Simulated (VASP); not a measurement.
# WS2 in VASP: notebook

WS2 is run at these levels: LDA; tasks: single point.

Everything below comes from runs of VASP 6.6.1. Logs are shortened: lines on timing, memory, paths and dates and some standing lists are left out, and cuts for length are marked.

## (1) The cell of the first run

The cell holds a slab with vacuum, 3 atoms: a = 3.184 Å, b = 3.184 Å, c = 16.951 Å, α = 90.00°, β = 90.00°, γ = 120.00°.

## (2) Single point, LDA (atom 2 (S) moved by (+0.150, +0.000) A along [1 1 0] and z)

INCAR

```
ALGO = Normal
EDIFF = 1E-6
ENCUT = 500
GGA_COMPAT = F
ISIF = 2
ISMEAR = 0
LASPH = T
LCHARG = F
LREAL = F
LWAVE = F
NBANDS = 20
NELM = 120
PREC = Accurate
SIGMA = 0.05
```

KPOINTS

```
k-points
0
Gamma
  12 12 2
```

POSCAR

```
WS2
1.0
    3.1835163552      0.0000000000      0.0000000000
   -1.5917581776      2.7570060369      0.0000000000
    0.0000000000      0.0000000000     16.9505778900
W S
1 2
Direct
    0.3333333333      0.6666666667      0.0000000000
    0.7192196433      0.3718047823      0.9079994900
    0.6666666667      0.3333333333      0.0920005100
```

Potentials or basis: VASP PAW LDA potentials, release 64 (W_sv, S).

Run with:

```sh
cat potpaw_LDA.64/W_sv/POTCAR potpaw_LDA.64/S/POTCAR > POTCAR
mpirun -np 1 vasp_std > vasp.out
```

OUTCAR:

```text
EDIFF = 1E-6
   ENCUT = 500
   ISIF = 2
   ISMEAR = 0
   LASPH = T
   LREAL = F
   NELM = 120
   PREC = Accurate

 ion  position               nearest neighbor table
   1  0.333  0.667  0.000-   2 2.30   3 2.41   3 2.41   3 2.41   2 2.44   2 2.49
   2  0.719  0.372  0.908-   1 2.30   1 2.44   1 2.49
   3  0.667  0.333  0.092-   1 2.41   1 2.41   1 2.41

  LATTYP: Found a hexagonal cell.
 ALAT       =     3.1835163552
 C/A-ratio  =     5.3244827413

  Lattice vectors:

 A1 = (   3.1835163552,   0.0000000000,   0.0000000000)
 A2 = (  -1.5917581776,   2.7570060369,   0.0000000000)
 A3 = (   0.0000000000,   0.0000000000,  16.9505778900)

Analysis of symmetry for initial positions (statically):
=====================================================================
 Subroutine PRICEL returns:
 Original cell was already a primitive cell.

 Routine SETGRP: Setting up the symmetry group for a
 hexagonal supercell.

 Subroutine GETGRP returns: Found  1 space group operations
 (whereof  1 operations were pure point group operations)
 out of a pool of 24 trial point group operations.

The static configuration has the point symmetry C_1 .

Analysis of symmetry for dynamics (positions and initial velocities):
=====================================================================
 Subroutine PRICEL returns:
 Original cell was already a primitive cell.

 Routine SETGRP: Setting up the symmetry group for a
 hexagonal supercell.

 Subroutine GETGRP returns: Found  1 space group operations
 (whereof  1 operations were pure point group operations)
 out of a pool of 24 trial point group operations.

The dynamic configuration has the point symmetry C_1 .

 Subroutine INISYM returns: Found  1 space group operations
 (whereof  1 operations are pure point group operations),
 and found     1 'primitive' translations

----------------------------------------------------------------------------------------

                                     Primitive cell

  volume of cell :     148.7748

  direct lattice vectors                    reciprocal lattice vectors
     3.183516355  0.000000000  0.000000000     0.314118066  0.181356150  0.000000000
    -1.591758178  2.757006037  0.000000000     0.000000000  0.362712300  0.000000000
     0.000000000  0.000000000 16.950577890     0.000000000  0.000000000  0.058995039

[... 81 lines left out ...]
   LSORBIT =      F    spin-orbit coupling
   LASPH  =      T    aspherical Exc in radial PAW
   ENCUT  =  500.0 eV  36.75 Ry    6.06 a.u.   5.80  5.80 30.90*2*pi/ulx,y,z
   NELM   =    120;   NELMIN=  2; NELMDL= -5     # of ELM steps
   EDIFF  = 0.1E-05   stopping-criterion for ELM
   LREAL  =      F    real-space projection
   EDIFFG = 0.1E-04   stopping-criterion for IOM
   NSW    =      0    number of steps for IOM
   IBRION =     -1    ionic relax: 0-MD 1-quasi-New 2-CG
   NFREE  =      0    steps in history (QN), initial steepest desc. (CG)
   ISIF   =      2    stress and relaxation
   ISYM   =      2    0-nonsym 1-usesym 2-fastsym
   POTIM  = 0.5000    time-step for ionic-motion
   TEBEG  =    0.0;   TEEND  =   0.0 temperature during run
   PSTRESS=    0.0 pullay stress
   NELECT =      26.0000    total number of electrons
   NUPDOWN=      -1.0000    fix difference up-down
   EMIN   =  10.00;   EMAX   =-10.00  energy-range for DOS
   EFERMI =   0.00;   METHOD = LEGACY
   ISMEAR =     0;   SIGMA  =   0.05  broadening in eV -4-tet -1-fermi 0-gaus
   EFERMI_NEDOS =   21; number of points for ismear=-14 and -15
   IALGO  =     38    algorithm
   IMIX   =      4    mixing-type and parameters
     AMIX     =   0.40;   BMIX     =  1.00
     AMIX_MAG =   1.60;   BMIX_MAG =  1.00
  volume/ion in A,a.u.               =      49.59       334.66
  Fermi-wavevector in a.u.,A,eV,Ry     =   0.915285  1.729637 11.398226  0.837746
  Thomas-Fermi vector in A             =   2.040009
   LORBIT       =      0    0 simple, 1 ext, 2 COOP (PROOUT), +10 PAW based schemes
   GGA     = CA    functional components
   LHFCALC =     F    Hartree Fock is set to
   AEXX    =    0.0000 exact exchange contribution
   IVDW    =     0    specifies the selected vdW correction
   LEPSILON=     F    determine dielectric tensor
   LRPA    =     F    only Hartree local field effects (RPA)
 non-spin polarized calculation
 Gauss-broadening in eV      SIGMA  =   0.05
  energy-cutoff  :      500.00
  volume of cell :      148.77
 maximum number of plane-waves:      3808
   NGX = 11   NGY = 11   NGZ = 61

 number of electron      25.9999998 magnetization

 Free energy of the ion-electron system (eV)
  ---------------------------------------------------
  ext. energy  EPLUGINS =         0.00000000
  ---------------------------------------------------
  free energy    TOTEN  =       -25.99763210 eV

  energy without entropy =      -25.99763210  energy(sigma->0) =      -25.99763210

 E-fermi :  -1.0636     XC(G=0):  -4.6393

 val. band max:       -1.4292354587   @ k =   0.3333   0.3333   0.5000
 cond. band min:       0.3375999211   @ k =   0.3333   0.3333   0.0000
 fundamental gap:      1.7668353798
 Fermi energy:        -1.0635569835

 k-point     1 :       0.0000    0.0000    0.0000
  band No.  band energies     occupation
      1     -74.9813      2.00000
      2     -39.4988      2.00000
      3     -39.3414      2.00000
      4     -39.3242      2.00000
      5     -16.1105      2.00000
      6     -14.4284      2.00000
[... 541 lines left out ...]
     19       5.1427      0.00000
     20       6.0274      0.00000

 [... further k-points ...]

------------------------ aborting loop because EDIFF is reached ----------------------------------------

  FORCE on cell =-STRESS in cart. coord.  units (eV):
  Direction    XX          YY          ZZ          XY          YZ          ZX
  --------------------------------------------------------------------------------------
  -------------------------------------------------------------------------------------
  Total       -1.6270757     -2.3071935     -0.6794614      0.3365267      1.6094904      1.8893954
  in kB      -17.5222165    -24.8465042     -7.3172186      3.6241047     17.3328370     20.3471750
  external PRESSURE =     -16.5619798 kB  Pullay stress =       0.0000000 kB

 VOLUME and BASIS-vectors are now :
 -----------------------------------------------------------------------------
  energy-cutoff  :      500.00
  volume of cell :      148.77
      direct lattice vectors                 reciprocal lattice vectors
     3.183516355  0.000000000  0.000000000     0.314118066  0.181356150  0.000000000
    -1.591758178  2.757006037  0.000000000     0.000000000  0.362712300  0.000000000
     0.000000000  0.000000000 16.950577890     0.000000000  0.000000000  0.058995039

 POSITION                                       TOTAL-FORCE (eV/Angst)
 -----------------------------------------------------------------------------------
     -0.00000      1.83800      0.00000         1.214408      1.099977      0.283432
      1.69782      1.02507     15.39112        -1.212908     -1.066023      0.065951
      1.59176      0.91900      1.55946        -0.001500     -0.033954     -0.349384
 -----------------------------------------------------------------------------------
    total drift:                                0.000047      0.000042      0.000155

  FREE ENERGIE OF THE ION-ELECTRON SYSTEM (eV)
  ---------------------------------------------------
  free  energy   TOTEN  =       -25.9976321035 eV

  energy  without entropy=      -25.9976321035  energy(sigma->0) =      -25.99763210
```

OSZICAR:

```text
N       E                     dE             d eps       ncg     rms          rms(c)
DAV:   1     0.171282379677E+03    0.17128E+03   -0.13677E+04  7104   0.105E+03
DAV:   2    -0.143860407972E+02   -0.18567E+03   -0.18034E+03  7804   0.254E+02
DAV:   3    -0.271743990234E+02   -0.12788E+02   -0.12702E+02  7852   0.651E+01
[... 13 lines left out ...]
DAV:  17    -0.259975891706E+02   -0.37772E-04   -0.42146E-06  6792   0.799E-03    0.574E-03
DAV:  18    -0.259976142520E+02   -0.25081E-04   -0.98884E-07  5992   0.352E-03    0.361E-03
DAV:  19    -0.259976255091E+02   -0.11257E-04   -0.49538E-07  5820   0.231E-03    0.159E-03
DAV:  20    -0.259976312708E+02   -0.57617E-05   -0.32127E-07  5716   0.163E-03    0.190E-03
DAV:  21    -0.259976321035E+02   -0.83268E-06   -0.30733E-08  4848   0.632E-04
   1 F= -.25997632E+02 E0= -.25997632E+02  d E =-.232465E-26
```

stdout:

```text
POSCAR found type information on POSCAR W S
 POSCAR found :  2 types and       3 ions
 scaLAPACK will be used
 LDA part: xc-table for (Slater(with rela. corr.)+CA(PZ))
 , standard interpolation
 POSCAR, INCAR and KPOINTS ok, starting setup
 FFT: planning ... GRIDC
 FFT: planning ... GRID_SOFT
 FFT: planning ... GRID
 WAVECAR not read
 entering main loop
```

Wall time 3.7 min (1 thread of Intel Xeon 6975P-C (Granite Rapids), shared host); peak memory 0.49 GiB.

What came out:

```yaml
Free_energy: -25.9976 eV
Largest_force: 1.663 eV/Å
Band_gap_on_the_k_mesh: 1.77 eV
```

Forces in eV/Å, atoms in the order of the input:
```
W    1.214  1.100  0.283
S   -1.213 -1.066  0.066
S   -0.002 -0.034 -0.349
```

Levels at points of the mesh, in eV from the valence-band top:
```csv
k point,band 9,band 10,band 11,band 12,band 13,band 14,band 15,band 16,band 17,band 18
"(0.00, 0.00, 0.00)",-2.85,-2.09,-1.92,-1.29,-0.01,2.42,2.83,3.24,3.30,5.08
"(0.50, 0.00, 0.00)",-4.31,-3.32,-2.23,-1.22,-0.98,2.72,3.26,4.19,4.71,5.13
"(0.00, 0.50, 0.00)",-4.49,-3.53,-1.98,-1.34,-0.68,2.82,3.25,3.74,4.77,5.15
"(0.50, 0.50, 0.00)",-4.46,-3.45,-2.03,-1.38,-0.68,2.79,3.25,3.76,4.76,5.19
"(0.00, 0.00, 0.50)",-2.85,-2.09,-1.92,-1.29,-0.01,2.42,2.83,3.24,3.30,5.11
"(0.50, 0.00, 0.50)",-4.31,-3.32,-2.24,-1.22,-0.98,2.72,3.26,4.19,4.71,5.13
"(0.00, 0.50, 0.50)",-4.49,-3.53,-1.98,-1.34,-0.68,2.82,3.25,3.74,4.77,5.15
"(0.50, 0.50, 0.50)",-4.46,-3.45,-2.03,-1.38,-0.68,2.79,3.25,3.76,4.76,5.19
```

Caveat: the cell differs from its parent crystal (atom 2 (S) moved by (+0.150, +0.000) A along [1 1 0] and z); there is no dipole correction, which matters where the two faces differ; spin-orbit coupling is left out, which moves the levels of the heavy elements.

## (3) Single point, LDA (atom 2 (S) moved by (+0.300, -0.150) A along [1 1 0] and z)

INCAR

```
PREC = Accurate ; ENCUT = 500
EDIFF = 1E-6 ; ISMEAR = 0
SIGMA = 0.05 ; LREAL = False
LASPH = True ; NELM = 120
ALGO = Normal ; ISIF = 2
LWAVE = False ; LCHARG = False
NBANDS = 20 ; GGA_COMPAT = False
```

KPOINTS

```
regular mesh
0
Gamma
  12 12 2
```

POSCAR, as its differences from that of step 2:

```diff
@@ -9,3 +9,3 @@
     0.3333333333      0.6666666667      0.0000000000
-    0.7192196433      0.3718047823      0.9079994900
+    0.7717726200      0.4102762314      0.8991502342
     0.6666666667      0.3333333333      0.0920005100
```

Potentials or basis: VASP PAW LDA potentials, release 64 (W_sv, S).

Run with:

```sh
cat potpaw_LDA.64/W_sv/POTCAR potpaw_LDA.64/S/POTCAR > POTCAR
mpirun -np 1 vasp_std > vasp.out
```

Wall time 4 min (1 thread of Intel Xeon 6975P-C (Granite Rapids), shared host); peak memory 0.48 GiB.

Results (log left out):

* Free energy: -25.5515 eV
* Largest force: 2.842 eV/Å
* Band gap on the k mesh: 1.53 eV (least direct gap 1.90 eV)

Forces in eV/Å, atoms in the order of the input:
```
W    1.708  1.499 -1.121
S   -1.754 -1.441  1.711
S    0.046 -0.058 -0.589
```

Levels at points of the mesh, in eV from the valence-band top:
| k point | band 11 | band 12 | band 13 | band 14 | band 15 | band 16 |
| --- | --- | --- | --- | --- | --- | --- |
| (0.00, 0.00, 0.00) | -1.69 | -0.73 | -0.24 | 1.81 | 2.35 | 3.27 |
| (0.50, 0.00, 0.00) | -2.68 | -1.14 | -0.84 | 2.68 | 3.13 | 4.02 |
| (0.00, 0.50, 0.00) | -2.11 | -1.37 | -0.46 | 2.74 | 2.88 | 3.16 |
| (0.50, 0.50, 0.00) | -2.22 | -1.48 | -0.34 | 2.65 | 3.01 | 3.13 |
| (0.00, 0.00, 0.50) | -1.69 | -0.73 | -0.24 | 1.81 | 2.35 | 3.27 |
| (0.50, 0.00, 0.50) | -2.68 | -1.14 | -0.84 | 2.68 | 3.13 | 4.02 |
| (0.00, 0.50, 0.50) | -2.11 | -1.37 | -0.46 | 2.74 | 2.88 | 3.16 |
| (0.50, 0.50, 0.50) | -2.22 | -1.48 | -0.34 | 2.65 | 3.01 | 3.13 |

Caveat: the cell differs from its parent crystal (atom 2 (S) moved by (+0.300, -0.150) A along [1 1 0] and z); there is no dipole correction, which matters where the two faces differ; spin-orbit coupling is left out, which moves the levels of the heavy elements.
